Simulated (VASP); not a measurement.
# LaAgS2 (P1) in VASP: a series of runs

The runs below take LaAgS2 through single point, with r2SCAN.

Program: VASP 6.6.1. These are calculated values, not measurements. Logs are shortened: lines on timing, memory, paths and dates and some standing lists are left out, and cuts for length are marked.

## (1) The cell of the first run

The typed cell holds 4 atoms: a = 6.419 Å, b = 6.419 Å, c = 6.419 Å, α = 38.76°, β = 38.76°, γ = 38.76°.

## (2) Single point, r2SCAN

POSCAR reads:

```
LaAgS2
1.0
    2.1300357316      1.2297767030      5.9292429295
   -2.1300357316      1.2297767030      5.9292429295
    0.0000000000     -2.4595534060      5.9292429295
Ag La S
1 1 2
Direct
    0.9944977269     -0.0001959154      0.0007876241
    0.5126211146      0.4981453011      0.4955850876
    0.2226314740      0.2710907550      0.2506402558
    0.7411977871      0.7376044202      0.7658388300
```

INCAR.step1 reads:

```
PREC = Accurate ; ENCUT = 520
ISMEAR = -1 ; SIGMA = 0.039
LREAL = False ; LASPH = True
NELM = 60 ; NBANDS = 25
GGA = PE ; ALGO = Normal
EDIFF = 1E-4 ; LWAVE = True
LCHARG = False
```

INCAR.step2 reads:

```
PREC = Accurate ; ENCUT = 520
EDIFF = 1E-6 ; ISMEAR = -1
SIGMA = 0.039 ; LREAL = False
LASPH = True ; NELM = 60
ALGO = Normal ; ISIF = 2
LWAVE = False ; LCHARG = False
METAGGA = R2SCAN ; LMIXTAU = True
NBANDS = 25 ; ISTART = 1
```

KPOINTS reads:

```
Automatic mesh
0
Gamma
  4 4 4
```

Potentials or basis: VASP PAW PBE potentials, release 64 (Ag, La, S).

The run is started by

```console
$ cat potpaw_PBE.64/Ag/POTCAR potpaw_PBE.64/La/POTCAR potpaw_PBE.64/S/POTCAR > POTCAR
$ cp INCAR.step1 INCAR
$ mpirun -np 1 vasp_std > vasp.out
$ cp INCAR.step2 INCAR
$ mpirun -np 1 vasp_std > vasp.out
```

OUTCAR:

```text
PREC = Accurate
   ENCUT = 520
   EDIFF = 1E-6
   ISMEAR = -1
   LREAL = False
   LASPH = True
   NELM = 60
   ISIF = 2
   METAGGA = R2SCAN
   ISTART = 1

 ion  position               nearest neighbor table
   1  0.994  1.000  0.001-   3 2.81   4 2.83   4 2.86   3 2.88   4 2.92   3 2.94
   2  0.513  0.498  0.496-   3 2.72   4 2.83   3 2.87   3 2.92   4 2.93   4 2.96
   3  0.223  0.271  0.251-   2 2.72   1 2.81   2 2.87   1 2.88   2 2.92   1 2.94
   4  0.741  0.738  0.766-   1 2.83   2 2.83   1 2.86   1 2.92   2 2.93   2 2.96

  LATTYP: Found a trigonal (rhomboedric) cell.
 ALAT       =     6.4191373777
 COS(alpha) =     0.7797832075

  Lattice vectors:

 A1 = (   2.1300357316,   1.2297767030,   5.9292429295)
 A2 = (  -2.1300357316,   1.2297767030,   5.9292429295)
 A3 = (   0.0000000000,  -2.4595534060,   5.9292429295)

Analysis of symmetry for initial positions (statically):
=====================================================================
 Subroutine PRICEL returns:
 Original cell was already a primitive cell.

 Routine SETGRP: Setting up the symmetry group for a
 trigonal (rhombohedral) supercell.

 Subroutine GETGRP returns: Found  1 space group operations
 (whereof  1 operations were pure point group operations)
 out of a pool of 12 trial point group operations.

The static configuration has the point symmetry C_1 .

Analysis of symmetry for dynamics (positions and initial velocities):
=====================================================================
 Subroutine PRICEL returns:
 Original cell was already a primitive cell.

 Routine SETGRP: Setting up the symmetry group for a
 trigonal (rhombohedral) supercell.

 Subroutine GETGRP returns: Found  1 space group operations
 (whereof  1 operations were pure point group operations)
 out of a pool of 12 trial point group operations.

The dynamic configuration has the point symmetry C_1 .

 Subroutine INISYM returns: Found  1 space group operations
 (whereof  1 operations are pure point group operations),
 and found     1 'primitive' translations

----------------------------------------------------------------------------------------

                                     Primitive cell

  volume of cell :      93.1888

  direct lattice vectors                    reciprocal lattice vectors
     2.130035732  1.229776703  5.929242929     0.234737846  0.135525959  0.056218532
    -2.130035732  1.229776703  5.929242929    -0.234737846  0.135525959  0.056218532
     0.000000000 -2.459553406  5.929242929     0.000000000 -0.271051917  0.056218532

  length of vectors
     6.419137378  6.419137378  6.419137378     0.276820637  0.276820637  0.276820637

  position of ions in fractional coordinates (direct lattice)
     0.994497727  0.999804085  0.000787624
     0.512621115  0.498145301  0.495585088
     0.222631474  0.271090755  0.250640256
     0.741197787  0.737604420  0.765838830

  ion indices of the primitive-cell ions
   primitive index   ion index
                 1           1
                 2           2
                 3           3
                 4           4

----------------------------------------------------------------------------------------

 KPOINTS: Automatic mesh

Automatic generation of k-mesh.
 Grid dimensions read from file:
 generate k-points for:    4    4    4

 Generating k-lattice:

  Cartesian coordinates                     Fractional coordinates (reciprocal lattice)
     0.058684462  0.033881490  0.014054633     0.250000000 -0.000000000  0.000000000
    -0.058684462  0.033881490  0.014054633    -0.000000000  0.250000000  0.000000000
     0.000000000 -0.067762979  0.014054633     0.000000000  0.000000000  0.250000000

  Length of vectors
     0.069205159  0.069205159  0.069205159

  Shift w.r.t. Gamma in fractional coordinates (k-lattice)
     0.000000000  0.000000000  0.000000000

 Subroutine IBZKPT returns following result:
 ===========================================

 Found     36 irreducible k-points:

 Following reciprocal coordinates:
            Coordinates               Weight
  0.000000  0.000000  0.000000      1.000000
  0.250000 -0.000000  0.000000      2.000000
 -0.000000  0.250000  0.000000      2.000000
  0.000000  0.000000  0.250000      2.000000
  0.500000 -0.000000  0.000000      1.000000
 -0.000000  0.500000  0.000000      1.000000
[... 16 lines left out ...]
  0.250000  0.250000  0.250000      2.000000
  0.500000  0.250000  0.250000      2.000000
 [... further k-points ...]
   k-points           NKPTS =     36   k-points in BZ     NKDIM =     36   number of bands    NBANDS=     25
   number of dos      NEDOS =    301   number of ions     NIONS =      4
   total plane-waves  NPLWV = 110592
   dimension x,y,z NGX =    48 NGY =   48 NGZ =   48
   dimension x,y,z NGXF=    96 NGYF=   96 NGZF=   96
   ions per type =               1   1   2
   NGX,Y,Z   is equivalent  to a cutoff of  12.43, 12.43, 12.43 a.u.
   NGXF,Y,Z  is equivalent  to a cutoff of  24.86, 24.86, 24.86 a.u.
 SYSTEM =  unknown system
   PREC   = accura    normal or accurate (medium, high low for compatibility)
   ISTART =      1    job   : 0-new  1-cont  2-samecut
   ICHARG =      0    charge: 1-file 2-atom 10-const
   ISPIN  =      1    spin polarized calculation?
   LNONCOLLINEAR =      F non collinear calculations
   LSORBIT =      F    spin-orbit coupling
   LASPH  =      T    aspherical Exc in radial PAW
   ENCUT  =  520.0 eV  38.22 Ry    6.18 a.u.  11.94 11.94 11.94*2*pi/ulx,y,z
   NELM   =     60;   NELMIN=  2; NELMDL=  0     # of ELM steps
   EDIFF  = 0.1E-05   stopping-criterion for ELM
   LREAL  =      F    real-space projection
   EDIFFG = 0.1E-04   stopping-criterion for IOM
   NSW    =      0    number of steps for IOM
   IBRION =     -1    ionic relax: 0-MD 1-quasi-New 2-CG
   NFREE  =      0    steps in history (QN), initial steepest desc. (CG)
   ISIF   =      2    stress and relaxation
   ISYM   =      2    0-nonsym 1-usesym 2-fastsym
   POTIM  = 0.5000    time-step for ionic-motion
   TEBEG  =    0.0;   TEEND  =   0.0 temperature during run
   PSTRESS=    0.0 pullay stress
   NELECT =      34.0000    total number of electrons
   NUPDOWN=      -1.0000    fix difference up-down
   EMIN   =  10.00;   EMAX   =-10.00  energy-range for DOS
   EFERMI =   0.00;   METHOD = LEGACY
   ISMEAR =    -1;   SIGMA  =   0.04  broadening in eV -4-tet -1-fermi 0-gaus
   EFERMI_NEDOS =   21; number of points for ismear=-14 and -15
   IALGO  =     38    algorithm
   IMIX   =      4    mixing-type and parameters
     AMIX     =   0.40;   BMIX     =  1.00
     AMIX_MAG =   1.60;   BMIX_MAG =  1.00
  volume/ion in A,a.u.               =      23.30       157.22
  Fermi-wavevector in a.u.,A,eV,Ry     =   1.169804  2.210610 18.618789  1.368442
  Thomas-Fermi vector in A             =   2.306272
   LORBIT       =      0    0 simple, 1 ext, 2 COOP (PROOUT), +10 PAW based schemes
   METAGGA = R2SCAN    functional components
   LHFCALC =     F    Hartree Fock is set to
   AEXX    =    0.0000 exact exchange contribution
   IVDW    =     0    specifies the selected vdW correction
   LEPSILON=     F    determine dielectric tensor
   LRPA    =     F    only Hartree local field effects (RPA)
 non-spin polarized calculation
  energy-cutoff  :      520.00
  volume of cell :       93.19
 maximum number of plane-waves:      2524
   NGX = 23   NGY = 23   NGZ = 23

 number of electron      33.9999997 magnetization

 Free energy of the ion-electron system (eV)
  ---------------------------------------------------
  ext. energy  EPLUGINS =         0.00000000
  ---------------------------------------------------
  free energy    TOTEN  =       -73.26303033 eV

  energy without entropy =      -73.26303033  energy(sigma->0) =      -73.26303033

 E-fermi :   6.4975     XC(G=0): -10.5439

 val. band max:        5.6059585981   @ k =  -0.2500   0.0000  -0.2500
 cond. band min:       8.2021015145   @ k =  -0.0000   0.2500   0.2500
 fundamental gap:      2.5961429164
 Fermi energy:         6.4975005781

 k-point     1 :       0.0000    0.0000    0.0000
  band No.  band energies     occupation
      1     -27.0520      2.00000
      2     -10.7887      2.00000
      3     -10.2532      2.00000
      4     -10.2161      2.00000
      5      -6.8963      2.00000
      6      -5.4948      2.00000
[... 17 lines left out ...]
     24       9.6494      0.00000
     25       9.7376      0.00000

 k-point     2 :       0.2500   -0.0000    0.0000
  band No.  band energies     occupation
      1     -27.0316      2.00000
      2     -10.7371      2.00000
      3     -10.6171      2.00000
      4     -10.2788      2.00000
      5      -6.3451      2.00000
      6      -5.8371      2.00000
[... 17 lines left out ...]
     24       9.6114      0.00000
     25       9.7158      0.00000

 k-point     3 :      -0.0000    0.2500    0.0000
  band No.  band energies     occupation
      1     -27.0324      2.00000
      2     -10.7384      2.00000
      3     -10.5590      2.00000
      4     -10.3070      2.00000
      5      -6.4527      2.00000
      6      -5.7469      2.00000
[... 17 lines left out ...]
     24       9.6305      0.00000
     25       9.7458      0.00000

 k-point     4 :       0.0000    0.0000    0.2500
  band No.  band energies     occupation
      1     -27.0318      2.00000
      2     -10.7237      2.00000
      3     -10.6107      2.00000
      4     -10.2926      2.00000
      5      -6.3595      2.00000
      6      -5.8290      2.00000
[... 17 lines left out ...]
     24       9.6068      0.00000
     25       9.7155      0.00000
[... 477 lines left out ...]
 k-point    22 :      -0.0000    0.5000    0.5000
  band No.  band energies     occupation
      1     -27.0111      2.00000
      2     -11.0796      2.00000
      3     -10.4781      2.00000
      4     -10.3389      2.00000
      5      -6.4482      2.00000
      6      -5.5494      2.00000
[... 17 lines left out ...]
     24       9.6088      0.00000
     25       9.7172      0.00000

 k-point    23 :       0.2500    0.2500    0.2500
  band No.  band energies     occupation
      1     -27.0519      2.00000
      2     -10.8130      2.00000
      3     -10.2536      2.00000
      4     -10.2165      2.00000
      5      -6.7279      2.00000
      6      -5.6653      2.00000
[... 17 lines left out ...]
     24       9.5717      0.00000
     25       9.6494      0.00000

 k-point    24 :       0.5000    0.2500    0.2500
  band No.  band energies     occupation
      1     -27.0315      2.00000
      2     -10.7388      2.00000
      3     -10.6322      2.00000
      4     -10.2792      2.00000
      5      -6.3063      2.00000
      6      -5.8252      2.00000
[... 17 lines left out ...]
     24       9.5747      0.00000
     25       9.6767      0.00000

 [... further k-points ...]
[... 5 lines left out ...]
  --------------------------------------------------------------------------------------
  -------------------------------------------------------------------------------------
  Total        0.3204104      0.5699991      0.3951238      0.6516272     -0.2023062      0.8654055
  in kB        5.5087569      9.7998877      6.7932897     11.2033049     -3.4782133     14.8787547
  external PRESSURE =       7.3673114 kB  Pullay stress =       0.0000000 kB

 VOLUME and BASIS-vectors are now :
 -----------------------------------------------------------------------------
  energy-cutoff  :      520.00
  volume of cell :       93.19
      direct lattice vectors                 reciprocal lattice vectors
     2.130035732  1.229776703  5.929242929     0.234737846  0.135525959  0.056218532
    -2.130035732  1.229776703  5.929242929    -0.234737846  0.135525959  0.056218532
     0.000000000 -2.459553406  5.929242929     0.000000000 -0.271051917  0.056218532

 POSITION                                       TOTAL-FORCE (eV/Angst)
 -----------------------------------------------------------------------------------
     -0.01130      2.45061     11.82937         0.009902      0.012418      0.095776
      0.03083      0.02410      8.93152        -0.477019     -0.359391     -0.509847
     -0.10322     -0.00929      4.41351         0.555177      0.104429      0.526462
      0.00765     -0.06502     13.30902        -0.088060      0.242543     -0.112391
 -----------------------------------------------------------------------------------
    total drift:                                0.001430      0.000164     -0.000761

  FREE ENERGIE OF THE ION-ELECTRON SYSTEM (eV)
  ---------------------------------------------------
  free  energy   TOTEN  =       -73.2630303290 eV

  energy  without entropy=      -73.2630303289  energy(sigma->0) =      -73.26303033
```

Wall time 10 min (1 thread of Intel Xeon 6975P-C (Granite Rapids), shared host); peak memory 0.43 GiB.

What came out:

| Quantity | Value |
| --- | --- |
| Free energy | -73.2630 eV |
| Pressure | 0.7 GPa |
| Largest force | 0.785 eV/Å |
| Band gap on the k mesh | 2.60 eV (least direct gap 2.66 eV) |

Forces in eV/Å, atoms in the order of the input:
```
Ag   0.010  0.012  0.096
La  -0.477 -0.359 -0.510
S    0.555  0.104  0.526
S   -0.088  0.243 -0.112
```

Levels at points of the mesh, in eV from the valence-band top:
```csv
k point,band 13,band 14,band 15,band 16,band 17,band 18,band 19,band 20,band 21,band 22
"(0.00, 0.00, 0.00)",-1.56,-1.42,-1.16,-1.03,-0.64,2.86,3.39,3.45,3.52,3.77
"(0.50, 0.00, 0.00)",-2.61,-2.56,-2.16,-0.36,-0.20,2.91,3.27,3.64,3.73,3.85
"(0.00, 0.50, 0.00)",-2.69,-2.60,-2.22,-0.29,-0.25,3.11,3.42,3.62,3.69,3.85
"(0.00, 0.00, 0.50)",-2.61,-2.54,-2.16,-0.36,-0.21,2.96,3.33,3.64,3.71,3.85
"(0.50, 0.50, 0.00)",-2.43,-1.82,-1.25,-0.93,-0.51,2.67,3.42,3.58,3.64,3.78
"(0.50, 0.00, 0.50)",-2.46,-1.76,-1.33,-1.07,-0.49,2.74,3.47,3.57,3.66,3.78
"(0.00, 0.50, 0.50)",-2.41,-1.81,-1.21,-0.96,-0.53,2.61,3.34,3.59,3.63,3.80
"(0.50, 0.50, 0.50)",-2.57,-2.34,-2.15,-0.23,-0.13,3.14,3.18,3.30,3.53,3.81
```

Caveat: the k points lie up to 0.43 Å⁻¹ apart; the PAW data sets were made with another functional, which shifts forces and pressure a little; spin-orbit coupling is left out, which moves the levels of the heavy elements. A k mesh can miss the band edges.

(Part 1 of 2 ends here.)
